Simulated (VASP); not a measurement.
Wanted: the native input for a VASP 6.6.1 run.

| Quantity | Value |
| --- | --- |
| Task | single point |
| Functional | PBE |
| Dispersion | D3(BJ) |
| Potentials or basis | VASP PAW PBE potentials, release 64 (Al, As) |
| Cutoff | 400 eV |
| k mesh | 9 × 9 × 1 |
| Occupations | gaussian, width 0.05 eV |
| Spin | no spin polarisation |
| Dipole correction | yes |
| Further INCAR settings | ALGO = Normal; EDIFF = 1e-06; NBANDS = 16; NELMDL = -8 |

The structure of AlAs lies in POSCAR:

```
AlAs
1.0
    4.0381638309      0.0000000000      0.0000000000
   -2.0190819154      3.4971524622      0.0000000000
    0.0000000000      0.0000000000     18.4172773539
Al As
2 2
Direct
    0.3333333333      0.6666666667      0.2692384212
    0.2222222222      1.4444444444      0.4906956213
    0.6666666667      0.3333333333      0.2443357894
    0.5555555556      1.1111111111      0.4657929895
```

This cell differs from its parent crystal: layers slid over each other.

One way to write it, as run:

INCAR

```
SYSTEM = AlAs
PREC = Accurate
ENCUT = 400
EDIFF = 1E-6
ISMEAR = 0
SIGMA = 0.05
LREAL = .False.
LASPH = .True.
NELM = 120
ALGO = Normal
ISIF = 2
LWAVE = .False.
LCHARG = .False.
LDIPOL = .True.
IDIPOL = 3
DIPOL = 0.5 0.5 0.368
GGA = PE
IVDW = 12
NBANDS = 16
GGA_COMPAT = .False.
NELMDL = -8
```

KPOINTS

```
regular mesh
0
Gamma
  9 9 1
  0 0 0
```

Potentials or basis: VASP PAW PBE potentials, release 64 (Al, As).

Run with:

```console
$ cat potpaw_PBE.64/Al/POTCAR potpaw_PBE.64/As/POTCAR > POTCAR
$ mpirun -np 1 vasp_std > vasp.out
```

Results of the run:

```yaml
Largest_force: 0.202 eV/Å
Band_gap_on_the_k_mesh: 0.81 eV (least direct gap 0.91 eV)
Dispersion_energy_per_atom: -0.182 eV
```

Caveat: the cell differs from its parent crystal (layers slid over each other).

It took 110 s on 1 thread of Intel(R) Xeon(R) Processor (Emerald Rapids), on a shared host, peak memory 0.32 GiB.
